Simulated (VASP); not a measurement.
# Mg3TiN3 (R3m) in VASP: notebook, part 2 of 3

VASP 6.6.1.

**3. Single point, PBE**

Input file INCAR:

```
ALGO = Normal
EDIFF = 1E-6
ENCUT = 600
GGA = PE
GGA_COMPAT = F
ISIF = 2
ISMEAR = 0
LASPH = T
LCHARG = F
LREAL = F
LWAVE = F
NBANDS = 26
NELM = 120
PREC = Accurate
SIGMA = 0.2
```

Input file KPOINTS:

```
k-points
0
Gamma
  6 6 6
```

Input file POSCAR:

```
Mg3TiN3
1.0
    3.0578158474      1.7654308026      2.5028098887
   -3.0578158474      1.7654308026      2.5028098887
    0.0000000000     -3.5308616052      2.5028098887
Mg Ti N
3 1 3
Direct
    0.5015583004      0.9967231874      0.5015583004
    0.9967231874      0.5015583004      0.5015583004
    0.5015583004      0.5015583004      0.9967231874
    0.0234807710      0.0234807710      0.0234807710
    0.9964211574      0.4839119368      0.9964211574
    0.4839119368      0.9964211574      0.9964211574
    0.9964211574      0.9964211574      0.4839119368
```

Potentials or basis: VASP PAW PBE potentials, release 64 (Mg, Ti_sv, N).

On the command line:

```console
$ cat potpaw_PBE.64/Mg/POTCAR potpaw_PBE.64/Ti_sv/POTCAR potpaw_PBE.64/N/POTCAR > POTCAR
$ mpirun -np 1 vasp_std > vasp.out
```

OUTCAR:

```text
EDIFF = 1E-6
   ENCUT = 600
   GGA = PE
   ISIF = 2
   ISMEAR = 0
   LASPH = T
   LREAL = F
   NELM = 120
   PREC = Accurate

 ion  position               nearest neighbor table
   1  0.502  0.997  0.502-   6 2.14   7 2.14   6 2.19   7 2.19   4 2.93   3 3.03   2 3.03   2 3.06
                             2 3.06   3 3.06   3 3.06   4 3.06   4 3.06   3 3.09   2 3.09   4 3.20
   2  0.997  0.502  0.502-   5 2.14   7 2.14   5 2.19   7 2.19   4 2.93   3 3.03   1 3.03   1 3.06
                             1 3.06   3 3.06   3 3.06   4 3.06   4 3.06   3 3.09   1 3.09   4 3.20
   3  0.502  0.502  0.997-   5 2.14   6 2.14   6 2.19   5 2.19   4 2.93   2 3.03   1 3.03   2 3.06
                             1 3.06   2 3.06   1 3.06   4 3.06   4 3.06   1 3.09   2 3.09   4 3.20
   4  0.023  0.023  0.023-   7 2.00   6 2.00   5 2.00   7 2.34   5 2.34   6 2.34   3 2.93   2 2.93
                             1 2.93   1 3.06   2 3.06   2 3.06   1 3.06   3 3.06   3 3.06   3 3.20
   5  0.996  0.484  0.996-   4 2.00   2 2.14   3 2.14   2 2.19   3 2.19   4 2.34
   6  0.484  0.996  0.996-   4 2.00   1 2.14   3 2.14   1 2.19   3 2.19   4 2.34
   7  0.996  0.996  0.484-   4 2.00   2 2.14   1 2.14   2 2.19   1 2.19   4 2.34

  LATTYP: Found a trigonal (rhomboedric) cell.
 ALAT       =     4.3279372702
 COS(alpha) =     0.0016318101

  Lattice vectors:

 A1 = (   3.0578158474,   1.7654308026,   2.5028098887)
 A2 = (  -3.0578158474,   1.7654308026,   2.5028098887)
 A3 = (   0.0000000000,  -3.5308616052,   2.5028098887)

Analysis of symmetry for initial positions (statically):
=====================================================================
 Subroutine PRICEL returns:
 Original cell was already a primitive cell.

 Routine SETGRP: Setting up the symmetry group for a
 trigonal (rhombohedral) supercell.

 Subroutine GETGRP returns: Found  6 space group operations
 (whereof  6 operations were pure point group operations)
 out of a pool of 12 trial point group operations.

The static configuration has the point symmetry C_3v.

Analysis of symmetry for dynamics (positions and initial velocities):
=====================================================================
 Subroutine PRICEL returns:
[... 148 lines left out ...]
   LEPSILON=     F    determine dielectric tensor
   LRPA    =     F    only Hartree local field effects (RPA)
 non-spin polarized calculation
 Gauss-broadening in eV      SIGMA  =   0.20
  energy-cutoff  :      600.00
  volume of cell :       81.07
 maximum number of plane-waves:      2730
 NGX is ok and might be reduce to    36

 number of electron      32.9999997 magnetization

 Free energy of the ion-electron system (eV)
  ---------------------------------------------------
  ext. energy  EPLUGINS =         0.00000000
  ---------------------------------------------------
  free energy    TOTEN  =       -43.49469557 eV

  energy without entropy =      -43.45895524  energy(sigma->0) =      -43.47682540

 E-fermi :   5.8375     XC(G=0): -10.7992

 val. band max:        5.7901107843   @ k =  -0.3333   0.3333   0.1667
 cond. band min:       5.8576800871   @ k =   0.3333   0.1667   0.1667
 fundamental gap:      0.0675693028
 Fermi energy:         5.8375165618

 k-point     1 :       0.0000    0.0000    0.0000
  band No.  band energies     occupation
      1     -51.8557      2.00000
      2     -28.1137      2.00000
      3     -28.0883      2.00000
      4     -28.0883      2.00000
      5      -9.2693      2.00000
      6      -7.6365      2.00000
[... 685 lines left out ...]
     25      11.3019      0.00000
     26      14.1593      0.00000

 [... further k-points ...]

------------------------ aborting loop because EDIFF is reached ----------------------------------------

  FORCE on cell =-STRESS in cart. coord.  units (eV):
  Direction    XX          YY          ZZ          XY          YZ          ZX
  --------------------------------------------------------------------------------------
  -------------------------------------------------------------------------------------
  Total       -0.1322772     -0.1322772     -0.1674999      0.0000000      0.0000000      0.0000000
  in kB       -2.6142933     -2.6142933     -3.3104262      0.0000000      0.0000000      0.0000000
  external PRESSURE =      -2.8463376 kB  Pullay stress =       0.0000000 kB

 VOLUME and BASIS-vectors are now :
 -----------------------------------------------------------------------------
  energy-cutoff  :      600.00
  volume of cell :       81.07
      direct lattice vectors                 reciprocal lattice vectors
     3.057815847  1.765430803  2.502809889     0.163515406  0.094405664  0.133183641
    -3.057815847  1.765430803  2.502809889    -0.163515406  0.094405664  0.133183641
     0.000000000 -3.530861605  2.502809889     0.000000000 -0.188811327  0.133183641

 POSITION                                       TOTAL-FORCE (eV/Angst)
 -----------------------------------------------------------------------------------
     -1.51412      0.87418      5.00522        -0.002349      0.001356     -0.002317
      1.51412      0.87418      5.00522         0.002349      0.001356     -0.002317
      0.00000     -1.74836      5.00522        -0.000000     -0.002713     -0.002317
      0.00000      0.00000      0.17630        -0.000000     -0.000000     -0.033248
      1.56716     -0.90480      6.19885        -0.015811      0.009129      0.013400
     -1.56716     -0.90480      6.19885         0.015811      0.009129      0.013400
      0.00000      1.80960      6.19885        -0.000000     -0.018257      0.013400
 -----------------------------------------------------------------------------------
    total drift:                               -0.000000     -0.000001      0.000654

  FREE ENERGIE OF THE ION-ELECTRON SYSTEM (eV)
  ---------------------------------------------------
  free  energy   TOTEN  =       -43.4946955721 eV

  energy  without entropy=      -43.4589552378  energy(sigma->0) =      -43.47682540
```

OSZICAR:

```text
N       E                     dE             d eps       ncg     rms          rms(c)
DAV:   1     0.297925496153E+03    0.29793E+03   -0.15080E+04  1664   0.136E+03
DAV:   2    -0.166536850627E+02   -0.31458E+03   -0.29288E+03  1858   0.364E+02
DAV:   3    -0.548934352838E+02   -0.38240E+02   -0.37063E+02  2624   0.123E+02
DAV:   4    -0.562724852776E+02   -0.13790E+01   -0.13726E+01  2134   0.216E+01
DAV:   5    -0.563067709957E+02   -0.34286E-01   -0.34272E-01  2324   0.328E+00    0.222E+01
DAV:   6    -0.449313839880E+02    0.11375E+02   -0.53250E+01  2402   0.624E+01    0.130E+01
DAV:   7    -0.442845406709E+02    0.64684E+00   -0.19522E+01  1948   0.440E+01    0.816E+00
DAV:   8    -0.436816192682E+02    0.60292E+00   -0.11619E+00  1796   0.110E+01    0.444E+00
DAV:   9    -0.436167227852E+02    0.64896E-01   -0.11030E+00  2268   0.115E+01    0.319E+00
DAV:  10    -0.434968020645E+02    0.11992E+00   -0.32698E-01  2092   0.603E+00    0.664E-01
DAV:  11    -0.434991415923E+02   -0.23395E-02   -0.20131E-02  1990   0.102E+00    0.558E-01
DAV:  12    -0.434950268735E+02    0.41147E-02   -0.15285E-02  2286   0.137E+00    0.169E-01
DAV:  13    -0.434947261055E+02    0.30077E-03   -0.18807E-03  1846   0.451E-01    0.676E-02
DAV:  14    -0.434947384506E+02   -0.12345E-04   -0.14337E-04  2052   0.117E-01    0.502E-02
DAV:  15    -0.434946961535E+02    0.42297E-04   -0.11175E-04  2460   0.950E-02    0.776E-03
DAV:  16    -0.434946955721E+02    0.58141E-06   -0.73858E-06  1890   0.198E-02
   1 F= -.43494696E+02 E0= -.43476825E+02  d E =-.357403E-01
```

stdout:

```text
POSCAR found type information on POSCAR MgTiN
 POSCAR found :  3 types and       7 ions
 scaLAPACK will be used
 LDA part: xc-table for (Slater+PW92), standard interpolation
 POSCAR, INCAR and KPOINTS ok, starting setup
 FFT: planning ... GRIDC
 FFT: planning ... GRID_SOFT
 FFT: planning ... GRID
 WAVECAR not read
 entering main loop
```

Run time: 41 s. Hardware: 1 thread of AMD EPYC 9R45 (Zen 5), shared host; peak memory 0.22 GiB.

What came out:

```yaml
Free_energy: -43.4947 eV
Pressure: -0.3 GPa
Largest_force: 0.033 eV/Å
Band_gap_on_the_k_mesh: zero (an odd number of electrons rules out a gap without spin polarisation)
```

Forces in eV/Å, atoms in the order of the input:
```
Mg  -0.002  0.001 -0.002
Mg   0.002  0.001 -0.002
Mg   0.000 -0.003 -0.002
Ti   0.000  0.000 -0.033
N   -0.016  0.009  0.013
N    0.016  0.009  0.013
N    0.000 -0.018  0.013
```

Levels at points of the mesh, in eV from the Fermi level:
| k point | band 15 | band 16 | band 17 | band 18 | band 19 | band 20 |
| --- | --- | --- | --- | --- | --- | --- |
| (0.00, 0.00, 0.00) | -1.43 | -1.35 | -1.35 | 0.64 | 0.64 | 0.88 |
| (0.50, 0.00, 0.00) | -1.69 | -1.47 | 0.83 | 0.93 | 1.98 | 2.08 |
| (0.50, 0.50, 0.00) | -2.42 | -1.26 | 0.19 | 1.94 | 2.02 | 2.45 |
| (0.50, 0.50, 0.50) | -1.26 | -1.26 | -1.25 | 2.15 | 2.22 | 2.22 |

Caveat: an odd number of electrons without spin polarisation forces a metal; a magnetic or distorted state may lie lower.

**4. Single point, PBE**

Input file INCAR:

```
PREC     = Accurate       # precision mode
ENCUT    = 600            # plane-wave cutoff, eV
EDIFF    = 1E-6           # SCF threshold, eV
ISMEAR   = 0              # smearing method
SIGMA    = 0.1            # smearing width, eV
LREAL    = False          # projectors in reciprocal space
LASPH    = True           # aspherical terms in the spheres
NELM     = 120            # most SCF steps
ALGO     = Normal         # electronic algorithm
ISIF     = 2              # what is computed and relaxed
LWAVE    = False          # write WAVECAR
LCHARG   = True           # write CHGCAR
GGA      = PE             # functional
LELF     = True           # ELF
LVHAR    = True         
NBANDS   = 26             # bands
GGA_COMPAT= False
```

Input file KPOINTS:

```
Automatic mesh
0
Gamma
  6 6 6
```

Input file POSCAR:

```
Mg3TiN3
1.0
    3.0575283628      1.7652648233      2.5024396068
   -3.0575283628      1.7652648233      2.5024396068
    0.0000000000     -3.5305296467      2.5024396068
Mg Ti N
3 1 3
Direct
    0.5015465511      0.9967244296      0.5015465511
    0.9967244296      0.5015465511      0.5015465511
    0.5015465511      0.5015465511      0.9967244296
    0.0234441176      0.0234441176      0.0234441176
    0.9964248699      0.4839634215      0.9964248699
    0.4839634215      0.9964248699      0.9964248699
    0.9964248699      0.9964248699      0.4839634215
```

Potentials or basis: VASP PAW PBE potentials, release 64 (Mg, Ti_sv, N).

On the command line:

```console
$ cat potpaw_PBE.64/Mg/POTCAR potpaw_PBE.64/Ti_sv/POTCAR potpaw_PBE.64/N/POTCAR > POTCAR
$ mpirun -np 1 vasp_std > vasp.out
```

OUTCAR:

```text
PREC = Accurate
   ENCUT = 600
   EDIFF = 1E-6
   ISMEAR = 0
   LREAL = False
   LASPH = True
   NELM = 120
   ISIF = 2
   GGA = PE

 ion  position               nearest neighbor table
   1  0.502  0.997  0.502-   7 2.14   6 2.14   7 2.19   6 2.19   4 2.93   2 3.03   3 3.03   2 3.06
                             2 3.06   3 3.06   3 3.06   4 3.06   4 3.06   2 3.09   3 3.09   4 3.20
   2  0.997  0.502  0.502-   7 2.14   5 2.14   7 2.19   5 2.19   4 2.93   1 3.03   3 3.03   1 3.06
                             1 3.06   3 3.06   3 3.06   4 3.06   4 3.06   1 3.09   3 3.09   4 3.20
   3  0.502  0.502  0.997-   5 2.14   6 2.14   6 2.19   5 2.19   4 2.93   2 3.03   1 3.03   2 3.06
                             1 3.06   2 3.06   1 3.06   4 3.06   4 3.06   1 3.09   2 3.09   4 3.20
   4  0.023  0.023  0.023-   5 2.00   6 2.00   7 2.00   5 2.34   6 2.34   7 2.34   3 2.93   2 2.93
                             1 2.93   3 3.06   3 3.06   2 3.06   1 3.06   2 3.06   1 3.06   3 3.20
   5  0.996  0.484  0.996-   4 2.00   3 2.14   2 2.14   3 2.19   2 2.19   4 2.34
   6  0.484  0.996  0.996-   4 2.00   3 2.14   1 2.14   3 2.19   1 2.19   4 2.34
   7  0.996  0.996  0.484-   4 2.00   2 2.14   1 2.14   2 2.19   1 2.19   4 2.34

  LATTYP: Found a trigonal (rhomboedric) cell.
 ALAT       =     4.3274523188
 COS(alpha) =     0.0015957944

  Lattice vectors:

 A1 = (   3.0575283628,   1.7652648233,   2.5024396068)
 A2 = (  -3.0575283628,   1.7652648233,   2.5024396068)
 A3 = (   0.0000000000,  -3.5305296467,   2.5024396068)

Analysis of symmetry for initial positions (statically):
=====================================================================
 Subroutine PRICEL returns:
 Original cell was already a primitive cell.

 Routine SETGRP: Setting up the symmetry group for a
 trigonal (rhombohedral) supercell.

 Subroutine GETGRP returns: Found  6 space group operations
 (whereof  6 operations were pure point group operations)
 out of a pool of 12 trial point group operations.

The static configuration has the point symmetry C_3v.

Analysis of symmetry for dynamics (positions and initial velocities):
=====================================================================
 Subroutine PRICEL returns:
[... 148 lines left out ...]
   LEPSILON=     F    determine dielectric tensor
   LRPA    =     F    only Hartree local field effects (RPA)
 non-spin polarized calculation
 Gauss-broadening in eV      SIGMA  =   0.10
  energy-cutoff  :      600.00
  volume of cell :       81.04
 maximum number of plane-waves:      2730
 NGX is ok and might be reduce to    36

 number of electron      32.9999996 magnetization

 Free energy of the ion-electron system (eV)
  ---------------------------------------------------
  ext. energy  EPLUGINS =         0.00000000
  ---------------------------------------------------
  free energy    TOTEN  =       -43.48157887 eV

  energy without entropy =      -43.47363122  energy(sigma->0) =      -43.47760504

 E-fermi :   5.8459     XC(G=0): -10.8014

 val. band max:        5.7950157074   @ k =  -0.3333   0.3333   0.1667
 cond. band min:       5.8618666483   @ k =   0.3333   0.1667   0.1667
 fundamental gap:      0.0668509409
 Fermi energy:         5.8459370908

 k-point     1 :       0.0000    0.0000    0.0000
  band No.  band energies     occupation
      1     -51.8606      2.00000
      2     -28.1178      2.00000
      3     -28.0933      2.00000
      4     -28.0933      2.00000
      5      -9.2735      2.00000
      6      -7.6409      2.00000
[... 685 lines left out ...]
     25      11.3034      0.00000
     26      14.1623      0.00000

 [... further k-points ...]

------------------------ aborting loop because EDIFF is reached ----------------------------------------

  FORCE on cell =-STRESS in cart. coord.  units (eV):
  Direction    XX          YY          ZZ          XY          YZ          ZX
  --------------------------------------------------------------------------------------
  -------------------------------------------------------------------------------------
  Total       -0.1667350     -0.1667350     -0.1790922      0.0000000      0.0000000      0.0000000
  in kB       -3.2964177     -3.2964177     -3.5407235      0.0000000      0.0000000      0.0000000
  external PRESSURE =      -3.3778530 kB  Pullay stress =       0.0000000 kB

 VOLUME and BASIS-vectors are now :
 -----------------------------------------------------------------------------
  energy-cutoff  :      600.00
  volume of cell :       81.04
      direct lattice vectors                 reciprocal lattice vectors
     3.057528363  1.765264823  2.502439607     0.163530781  0.094414540  0.133203348
    -3.057528363  1.765264823  2.502439607    -0.163530781  0.094414540  0.133203348
     0.000000000 -3.530529647  2.502439607     0.000000000 -0.188829080  0.133203348

 POSITION                                       TOTAL-FORCE (eV/Angst)
 -----------------------------------------------------------------------------------
     -1.51402      0.87412      5.00442        -0.000770      0.000444     -0.002159
      1.51402      0.87412      5.00442         0.000770      0.000444     -0.002159
      0.00000     -1.74824      5.00442         0.000000     -0.000889     -0.002159
      0.00000     -0.00000      0.17600         0.000000      0.000000     -0.028603
      1.56687     -0.90463      6.19808        -0.016303      0.009413      0.011693
     -1.56687     -0.90463      6.19808         0.016303      0.009413      0.011693
      0.00000      1.80926      6.19808         0.000000     -0.018826      0.011693
 -----------------------------------------------------------------------------------
    total drift:                                0.000000     -0.000001      0.000632

  FREE ENERGIE OF THE ION-ELECTRON SYSTEM (eV)
  ---------------------------------------------------
  free  energy   TOTEN  =       -43.4815788672 eV

  energy  without entropy=      -43.4736312163  energy(sigma->0) =      -43.47760504
```

OSZICAR:

```text
N       E                     dE             d eps       ncg     rms          rms(c)
DAV:   1     0.298219073317E+03    0.29822E+03   -0.15218E+04  1664   0.137E+03
DAV:   2    -0.161468427340E+02   -0.31437E+03   -0.29072E+03  1832   0.361E+02
DAV:   3    -0.547311091648E+02   -0.38584E+02   -0.37360E+02  2530   0.122E+02
DAV:   4    -0.562468928877E+02   -0.15158E+01   -0.15062E+01  2242   0.225E+01
DAV:   5    -0.562859117574E+02   -0.39019E-01   -0.39006E-01  2260   0.349E+00    0.223E+01
DAV:   6    -0.449069239116E+02    0.11379E+02   -0.53743E+01  2374   0.624E+01    0.130E+01
DAV:   7    -0.442682104980E+02    0.63871E+00   -0.19628E+01  1948   0.440E+01    0.816E+00
DAV:   8    -0.436700171016E+02    0.59819E+00   -0.11758E+00  1810   0.110E+01    0.446E+00
DAV:   9    -0.436042573655E+02    0.65760E-01   -0.11041E+00  2296   0.115E+01    0.319E+00
DAV:  10    -0.434838594711E+02    0.12040E+00   -0.32169E-01  2100   0.602E+00    0.670E-01
DAV:  11    -0.434856293290E+02   -0.17699E-02   -0.19305E-02  1986   0.100E+00    0.539E-01
DAV:  12    -0.434819434437E+02    0.36859E-02   -0.14517E-02  2300   0.134E+00    0.173E-01
DAV:  13    -0.434816092950E+02    0.33415E-03   -0.17719E-03  1856   0.445E-01    0.664E-02
DAV:  14    -0.434816177739E+02   -0.84789E-05   -0.13171E-04  2064   0.105E-01    0.479E-02
DAV:  15    -0.434815794875E+02    0.38286E-04   -0.99957E-05  2474   0.904E-02    0.777E-03
DAV:  16    -0.434815788672E+02    0.62032E-06   -0.68008E-06  1896   0.190E-02
   1 F= -.43481579E+02 E0= -.43477605E+02  d E =-.794765E-02
```

Wall time 51 s (1 thread of AMD EPYC 9R45 (Zen 5), shared host); peak memory 0.22 GiB.

Results:

```yaml
Free_energy: -43.4816 eV
Pressure: -0.3 GPa
Largest_force: 0.029 eV/Å
Band_gap_on_the_k_mesh: zero (an odd number of electrons rules out a gap without spin polarisation)
```

Forces on the atoms (eV/Å):
```
Mg  -0.001  0.000 -0.002
Mg   0.001  0.000 -0.002
Mg   0.000 -0.001 -0.002
Ti   0.000  0.000 -0.029
N   -0.016  0.009  0.012
N    0.016  0.009  0.012
N    0.000 -0.019  0.012
```

Caveat: an odd number of electrons without spin polarisation forces a metal; a magnetic or distorted state may lie lower.

(Part 2 of 3 ends here.)

The gap in the log of VASP goes by the Fermi energy; the results here count the filled bands.